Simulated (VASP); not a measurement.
# W (Fm-3m) in VASP: settings compared, part 2 of 2

VASP 6.6.1. The steps go on from the part before.

### Step 4. Single point, PBEsol-based global hybrid with 25 % exact exchange

This run uses another cell than the first one, of 16.73 Å³/atom.

POSCAR

```
W
1.0
    0.0000000000      2.0300000000      2.0300000000
    2.0300000000      0.0000000000      2.0300000000
    2.0300000000      2.0300000000      0.0000000000
W
1
Direct
    0.0000000000      0.0000000000      0.0000000000
```

INCAR.step1

```
SYSTEM = W
PREC = Accurate
ENCUT = 520
EDIFF = 1E-5
ISMEAR = -1
SIGMA = 0.05
LREAL = .False.
LASPH = .True.
NELM = 100
ALGO = Normal
ISIF = 2
LWAVE = .True.
LCHARG = .False.
GGA = PE
NBANDS = 13
```

INCAR.step2

```
SYSTEM = W
PREC = Accurate
ENCUT = 520
EDIFF = 1E-7
ISMEAR = -1
SIGMA = 0.05
LREAL = .False.
LASPH = .True.
NELM = 100
ALGO = Normal
ISIF = 2
LWAVE = .False.
LCHARG = .False.
GGA = PS
LHFCALC = .True.
AEXX = 0.25
PRECFOCK = Normal
ISTART = 1
NBANDS = 13
```

KPOINTS

```
Automatic mesh
0
Gamma
  6 6 6
  0 0 0
```

Potentials or basis: VASP PAW PBE potentials, release 64 (W_sv).

On the command line:

```console
$ cat potpaw_PBE.64/W_sv/POTCAR > POTCAR
$ cp INCAR.step1 INCAR
$ mpirun -np 1 vasp_std > vasp.out
$ cp INCAR.step2 INCAR
$ mpirun -np 1 vasp_std > vasp.out
```

OUTCAR:

```text
SYSTEM = W
   PREC = Accurate
   ENCUT = 520
   EDIFF = 1E-7
   ISMEAR = -1
   LREAL = .False.
   LASPH = .True.
   NELM = 100
   ISIF = 2
   GGA = PS
   LHFCALC = .True.
   AEXX = 0.25
   PRECFOCK = Normal
   ISTART = 1

 ion  position               nearest neighbor table
   1  0.000  0.000  0.000-

  LATTYP: Found a face centered cubic cell.
 ALAT       =     4.0600000000

  Lattice vectors:

 A1 = (   0.0000000000,   2.0300000000,   2.0300000000)
 A2 = (   2.0300000000,   0.0000000000,   2.0300000000)
 A3 = (   2.0300000000,   2.0300000000,   0.0000000000)

Analysis of symmetry for initial positions (statically):
=====================================================================
 Subroutine PRICEL returns:
 Original cell was already a primitive cell.

 Routine SETGRP: Setting up the symmetry group for a
 face centered cubic supercell.

 Subroutine GETGRP returns: Found 48 space group operations
 (whereof 48 operations were pure point group operations)
 out of a pool of 48 trial point group operations.

[... 164 lines left out ...]
 Fermi energy:         9.7645873468

 k-point     1 :       0.0000    0.0000    0.0000
  band No.  band energies     occupation
      1     -68.3607      2.00000
      2     -30.4411      2.00000
      3     -30.4411      2.00000
      4     -30.4411      2.00000
      5      -0.6295      2.00000
      6       8.9086      2.00000
      7       8.9086      2.00000
      8       8.9086      2.00000
      9      13.5004      0.00000
     10      13.5004      0.00000
     11      23.8877      0.00000
     12      29.3475      0.00000
     13      29.3475      0.00000
[... 226 lines left out ...]
  band No.  band energies     occupation
      1     -68.2044      2.00000
      2     -31.4375      2.00000
      3     -31.0674      2.00000
      4     -30.8997      2.00000
      5       4.7103      2.00000
      6       5.5355      2.00000
      7       8.9560      2.00000
      8      13.1315      0.00000
      9      16.6272      0.00000
     10      20.0816      0.00000
     11      21.3737      0.00000
     12      22.5465      0.00000
     13      26.3759      0.00000

------------------------ aborting loop because EDIFF is reached ----------------------------------------

  FORCE on cell =-STRESS in cart. coord.  units (eV):
  Direction    XX          YY          ZZ          XY          YZ          ZX
  --------------------------------------------------------------------------------------
  -------------------------------------------------------------------------------------
  Total       -1.5839263     -1.5839263     -1.5839263      0.0000000      0.0000000     -0.0000000
  in kB     -151.6796944   -151.6796944   -151.6796944      0.0000000      0.0000000     -0.0000000
  external PRESSURE =    -151.6796944 kB  Pullay stress =       0.0000000 kB

 VOLUME and BASIS-vectors are now :
 -----------------------------------------------------------------------------
  energy-cutoff  :      520.00
  volume of cell :       16.73
      direct lattice vectors                 reciprocal lattice vectors
     0.000000000  2.030000000  2.030000000    -0.246305419  0.246305419  0.246305419
     2.030000000  0.000000000  2.030000000     0.246305419 -0.246305419  0.246305419
     2.030000000  2.030000000  0.000000000     0.246305419  0.246305419 -0.246305419

 POSITION                                       TOTAL-FORCE (eV/Angst)
 -----------------------------------------------------------------------------------
      0.00000      0.00000      0.00000         0.000000      0.000000      0.000000
 -----------------------------------------------------------------------------------
    total drift:                                0.000000     -0.000000      0.000000

  FREE ENERGIE OF THE ION-ELECTRON SYSTEM (eV)
  ---------------------------------------------------
  free  energy   TOTEN  =       -16.0253451918 eV

  energy  without entropy=      -16.0220592382  energy(sigma->0) =      -16.02370222
```

OSZICAR.step1:

```text
N       E                     dE             d eps       ncg     rms          rms(c)
DAV:   1     0.832603559734E+02    0.83260E+02   -0.73795E+03   416   0.121E+03
DAV:   2    -0.115617311400E+02   -0.94822E+02   -0.91714E+02   461   0.312E+02
DAV:   3    -0.130573340506E+02   -0.14956E+01   -0.14913E+01   446   0.387E+01
DAV:   4    -0.130636883928E+02   -0.63543E-02   -0.63542E-02   466   0.280E+00
DAV:   5    -0.130637502050E+02   -0.61812E-04   -0.61812E-04   461   0.259E-01    0.183E+01
DAV:   6    -0.125401131326E+02    0.52364E+00   -0.45789E-01   446   0.897E+00    0.692E+00
DAV:   7    -0.124218951960E+02    0.11822E+00   -0.19644E-01   431   0.549E+00    0.500E-01
DAV:   8    -0.124184785889E+02    0.34166E-02   -0.34720E-03   421   0.769E-01    0.118E-01
DAV:   9    -0.124183091793E+02    0.16941E-03   -0.19586E-04   476   0.171E-01    0.327E-02
DAV:  10    -0.124183127658E+02   -0.35865E-05   -0.50256E-06   223   0.281E-02
   1 F= -.12418313E+02 E0= -.12407885E+02  d E =-.208562E-01
```

Run time: 38 min. Hardware: 1 thread of Intel Xeon Platinum 8259CL at 2.50GHz (Skylake/Cascade Lake), shared host; peak memory 0.16 GiB.

Results:

- Free energy: -16.0253 eV
- Pressure: -15.2 GPa
- Band gap on the k mesh: zero (bands 7 and 8 overlap by 4.19 eV)

Levels at points of the mesh, in eV from the Fermi level:
```
           k point  band 5  band 6  band 7  band 8  band 9  band 10
(0.00, 0.00, 0.00)  -10.39   -0.86   -0.86   -0.86    3.74     3.74
(0.50, 0.00, 0.00)   -6.66   -0.88   -0.88    0.66    6.19     6.19
(0.50, 0.50, 0.00)   -6.35   -5.48    3.33    6.34    6.83     6.83
```

Caveat: the k points lie up to 0.45 Å⁻¹ apart, too coarse for converged energies and pressures of a metal; the PAW data sets were made with another functional, which shifts forces and pressure a little; spin-orbit coupling is left out, which moves the levels of the heavy elements.

### Step 5. Relaxation of cell and atoms, B3LYP

This run uses another cell than the first one, of 16.73 Å³/atom.

POSCAR is that of step 4.

INCAR.step1

```
PREC = Accurate
ENCUT = 600
EDIFF = 1E-5
ISMEAR = -1
SIGMA = 0.05
LREAL = F
LASPH = T
NELM = 100
ALGO = Normal
LWAVE = T
LCHARG = F
GGA = PE
NBANDS = 13
```

INCAR.step2

```
PREC = Accurate
ENCUT = 600
EDIFF = 1E-7
ISMEAR = -1
SIGMA = 0.05
LREAL = F
LASPH = T
NELM = 100
ALGO = Normal
ISIF = 3
LWAVE = F
LCHARG = F
GGA = B3
LHFCALC = T
AEXX = 0.2
AGGAX = 0.72
AGGAC = 0.81
ALDAC = 0.19
PRECFOCK = Normal
IBRION = 2
NSW = 60
EDIFFG = -0.01
ISTART = 1
```

KPOINTS

```
regular mesh
0
Gamma
  6 6 6
```

Potentials or basis: VASP PAW PBE potentials, release 64 (W_sv).

On the command line:

```console
$ cat potpaw_PBE.64/W_sv/POTCAR > POTCAR
$ cp INCAR.step1 INCAR
$ mpirun -np 1 vasp_std > vasp.out
$ cp INCAR.step2 INCAR
$ mpirun -np 1 vasp_std > vasp.out
```

OUTCAR:

```text
PREC = Accurate
   ENCUT = 600
   EDIFF = 1E-7
   ISMEAR = -1
   LREAL = F
   LASPH = T
   NELM = 100
   ISIF = 3
   GGA = B3
   LHFCALC = T
   AEXX = 0.2
   PRECFOCK = Normal
   IBRION = 2
   NSW = 60
   EDIFFG = -0.01
   ISTART = 1

 ion  position               nearest neighbor table
   1  0.000  0.000  0.000-

  LATTYP: Found a face centered cubic cell.
 ALAT       =     4.0600000000

  Lattice vectors:

 A1 = (   0.0000000000,   2.0300000000,   2.0300000000)
 A2 = (   2.0300000000,   0.0000000000,   2.0300000000)
 A3 = (   2.0300000000,   2.0300000000,   0.0000000000)
[... 178 lines left out ...]
  --------------------------------------------------------------------------------------
  -------------------------------------------------------------------------------------
  Total        0.0837149      0.0837149      0.0837149      0.0000000     -0.0000000      0.0000000
  in kB        8.0166973      8.0166973      8.0166973      0.0000000     -0.0000000      0.0000000
  external PRESSURE =       8.0166973 kB  Pullay stress =       0.0000000 kB
[... 57 lines left out ...]
--------------------------------------- Ionic step        3  -------------------------------------------

 number of electron      14.0000002 magnetization

 Free energy of the ion-electron system (eV)
  ---------------------------------------------------
  ext. energy  EPLUGINS =         0.00000000
  ---------------------------------------------------
  free energy    TOTEN  =       -13.40606083 eV

  energy without entropy =      -13.40285733  energy(sigma->0) =      -13.40445908

 E-fermi :  10.4053     XC(G=0): -10.6006

 val. band max:       10.2854303431   @ k =   0.5000   0.3333   0.0000
 cond. band min:      10.8189755802   @ k =   0.3333   0.3333   0.0000
 fundamental gap:      0.5335452371
 Fermi energy:        10.4053010020

 k-point     1 :       0.0000    0.0000    0.0000
  band No.  band energies     occupation
      1     -66.6966      2.00000
      2     -29.3129      2.00000
      3     -29.3129      2.00000
      4     -29.3129      2.00000
      5       0.3798      2.00000
      6       9.3984      2.00000
      7       9.3984      2.00000
      8       9.3984      2.00000
      9      13.6457      0.00000
     10      13.6457      0.00000
     11      24.2144      0.00000
[... 236 lines left out ...]
  FREE ENERGIE OF THE ION-ELECTRON SYSTEM (eV)
  ---------------------------------------------------
  free  energy   TOTEN  =       -13.4060608277 eV

  energy  without entropy=      -13.4028573339  energy(sigma->0) =      -13.40445908

 reached required accuracy - stopping structural energy minimisation
```

It took 40 min on 1 thread of Intel Xeon Platinum 8488C (Sapphire Rapids), shared host; peak memory 0.16 GiB.

Results:

- Free energy: -13.4061 eV
- Relaxed volume: 16.78 Å³/atom
- Relaxed cell: a = 2.873 Å, b = 2.873 Å, c = 2.873 Å, α = 60.00°, β = 60.00°, γ = 60.00°
- Space group after relaxing (to 0.1 Å): Fm-3m (No. 225)
- Energy gained by relaxing: 0.1 meV/atom
- Ionic steps: 3
- Pressure after relaxing: 0.0 GPa
- Band gap on the k mesh: zero (bands 7 and 8 overlap by 4.33 eV)

Step by step:
| step | energy change (eV) | largest force (eV/Å) | pressure (GPa) | volume (Å³) |
| --- | --- | --- | --- | --- |
| 1 | 0.0000 | 0.0000 | 0.80 | 16.73 |
| 2 | 0.0013 | 0.0000 | -2.72 | 16.93 |
| 3 | -0.0001 | 0.0000 | -0.01 | 16.78 |

Final structure:
```xyz
1
Lattice="0.0000 2.0318 2.0318 2.0318 0.0000 2.0318 2.0318 2.0318 0.0000" Properties=species:S:1:pos:R:3 pbc="T T T"
W     0.0000    0.0000    0.0000
```

Levels at points of the mesh, in eV from the Fermi level:
```tsv
k point	band 4	band 5	band 6	band 7	band 8	band 9	band 10	band 11
(0.00, 0.00, 0.00)	-39.72	-10.03	-1.01	-1.01	-1.01	3.24	3.24	13.81
(0.50, 0.00, 0.00)	-39.88	-6.51	-1.04	-1.04	0.77	5.64	5.64	11.02
(0.50, 0.50, 0.00)	-40.15	-6.20	-5.42	3.32	5.77	6.28	6.28	12.75
```

Caveat: the k points lie up to 0.45 Å⁻¹ apart in the final cell, too coarse for converged energies and pressures of a metal; the PAW data sets were made with another functional, which shifts forces and pressure a little; spin-orbit coupling is left out, which moves the levels of the heavy elements.

### Step 6. Summary

| task | level | cell | cutoff (eV) | share of exact exchange | gap on the mesh (eV) | pressure (GPa) |
| --- | --- | --- | --- | --- | --- | --- |
| single point | PBE0 | a = 2.843 Å, angles 60.0°, 1 atom | 520 | 0.25 | none | -0.6 |
| single point | PBE0 | a = 2.871 Å, angles 60.0°, 1 atom | 520 | 0.25 | none | -9.7 |
| single point | PBEsol-based global hybrid with 25 % exact exchange | a = 2.871 Å, angles 60.0°, 1 atom | 520 | 0.25 | none | -15.2 |
| relaxation of cell and atoms | B3LYP | relaxed from a = 2.871 Å, angles 60.0°, 1 atom | 600 | 0.2 | none | 0.0 |

Alike in all rows: potentials or basis VASP PAW PBE potentials, release 64 (W_sv); no spin polarisation; k mesh 6 × 6 × 6; smearing fermi-dirac 0.05 eV.

Caveats: all runs use coarse meshes; the PAW data sets were made with another functional, which shifts forces and pressure a little; spin-orbit coupling is left out, which moves the levels of the heavy elements.

Absolute energies hang on the potentials; compare differences alone.

The gap in the log of VASP goes by the Fermi energy; the results here count the filled bands.